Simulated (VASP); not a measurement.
NaTe2, 6 atoms in the cell. The typed cell holds 6 atoms: a = 4.499 Å, b = 4.499 Å, c = 9.961 Å, α = 90.12°, β = 90.12°, γ = 90.01°. 

| Quantity | Value |
| --- | --- |
| Program | VASP 6.6.1 |
| Task | single point |
| Functional | PBE |
| Potentials or basis | VASP PAW PBE potentials, release 64 (Na_pv, Te) |
| Cutoff | 520 eV |
| k mesh | 8 × 8 × 4 |
| Occupations | gaussian, width 0.1 eV |
| Spin | no spin polarisation |
| Dipole correction | no |
| Further INCAR settings | ALGO = Normal; EDIFF = 1e-07; NBANDS = 28 |

Potentials or basis: VASP PAW PBE potentials, release 64 (Na_pv, Te).

Command:

```bash
$ cat potpaw_PBE.64/Na_pv/POTCAR potpaw_PBE.64/Te/POTCAR > POTCAR
$ mpirun -np 1 vasp_std > vasp.out
```

Hardware: 1 thread of Intel(R) Xeon(R) 6975P-C (Granite Rapids), on a shared host.

Question: Estimate the wall time of this run.

Answer: Run time: 3.9 min on 1 thread of Intel(R) Xeon(R) 6975P-C (Granite Rapids) (shared host), peak memory 0.53 GiB. Counts: scf iterations 15, k points 78.
